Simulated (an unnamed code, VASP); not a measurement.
**Two plane-wave programs on AlNi3**

```xyz
4
Lattice="0.0000 2.8533 2.8533 2.8533 0.0000 2.8533 2.8533 2.8533 0.0000" Properties=species:S:1:pos:R:3 pbc="T T T"
Al    2.8533    2.8533    2.8533
Ni    1.4266    1.4266    1.4266
Ni    0.0000    0.0000    0.0000
Ni    4.2799    4.2799    4.2799
```

Alike in both runs: task single point; functional PBEsol; k mesh 14 × 14 × 14; occupations gaussian, width 0.1 eV; no spin polarisation.

|  | VASP | unnamed code |
| --- | --- | --- |
| version | VASP 6.6.1 | unnamed code |
| potentials or method | VASP PAW PBE potentials, release 64 (Al, Ni) | scalar-relativistic, plane waves, PAW |
| plane-wave cutoff (eV) | 520 | 420 |
| valence electrons in the cell | 33 | 57 |

```tsv
	VASP	unnamed code	unnamed code less VASP
gap on the k mesh at the Fermi level (eV)	none	none	-
pressure (GPa)	-10.0	-10.2	-0.20
```

VASP's potentials were made for PBE, not for PBEsol. A gap of «none» marks a metal or a gap that the smearing closes. VASP's potentials hold 33 valence electrons a cell and the unnamed code's 57, so a difference there can come from the potentials and not from the codes.

Time and hardware:

- unnamed code: 22 s of wall time on 1 thread of an Intel Xeon at 2.5 GHz (Skylake/Cascade Lake), started by `dft run input.yaml --threads 1 --pin off --max-ram 2560MiB --backend cpu --events-out ev --progress --plain --runs-dir out`.

Each run was timed once on a shared host, so it is rough. A run may also have computed things that aren't shown. The unnamed code was a development build. These times show the scale of the cost.
